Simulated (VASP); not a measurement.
Crystal: SbP (zincblende type).

```
Sb P
1.0
     0.00000    2.92111    2.92111
     2.92111    0.00000    2.92111
     2.92111    2.92111    0.00000
Sb P
1 1
Direct
  0.00000 0.00000 0.00000
  0.25000 0.25000 0.25000
```

- Program: VASP 6.6.1
- Task: relaxation of cell and atoms
- Functional: PBEsol
- Potentials or basis: VASP PAW PBE potentials, release 64 (Sb, P)
- Cutoff: 600 eV
- k mesh: 11 × 11 × 11
- Occupations: fermi-dirac, width 0.08 eV
- Spin: no spin polarisation

At the start: pressure 12.1 GPa; volume 24.93 Å³/atom.

**Question.** Where does the relaxation end?

**Answer.** Over 5 steps the energy falls by 163.3 meV/atom and the volume is 29.92 Å³/atom (+20.0 %); space group F-43m (No. 216, to 0.1 Å) before and after.

Step by step:
```csv
step,energy change (eV),largest force (eV/Å),pressure (GPa),volume (Å³)
1,0.0000,0.0000,12.11,49.85
2,-0.2760,0.0000,-3.12,64.72
3,-0.3265,0.0000,0.05,59.79
4,-0.3265,0.0000,-0.11,60.00
5,-0.3265,0.0000,0.02,59.83
```

Final structure:
```cif
data_structure
_symmetry_space_group_name_H-M 'P 1'
_symmetry_Int_Tables_number 1
_cell_length_a 4.3902
_cell_length_b 4.3902
_cell_length_c 4.3902
_cell_angle_alpha 60.000
_cell_angle_beta 60.000
_cell_angle_gamma 60.000
_cell_volume 59.83
loop_
_atom_site_label
_atom_site_type_symbol
_atom_site_fract_x
_atom_site_fract_y
_atom_site_fract_z
_atom_site_occupancy
Sb1 Sb 0.00000 0.00000 0.00000 1
P1 P 0.25000 0.25000 0.25000 1
```

Caveat: the volume moved by over 15 % at a fixed basis, so the end points are rough; the PAW data sets were made with another functional, which shifts forces and pressure a little.

The PBEsol cell relaxation behind this (2 atoms in its input) needed 68 s on one MPI rank of AMD EPYC 9R45 (Zen 5). Command: `mpirun -np 1 vasp_std > vasp.out`. The host was shared, so the time is rough.
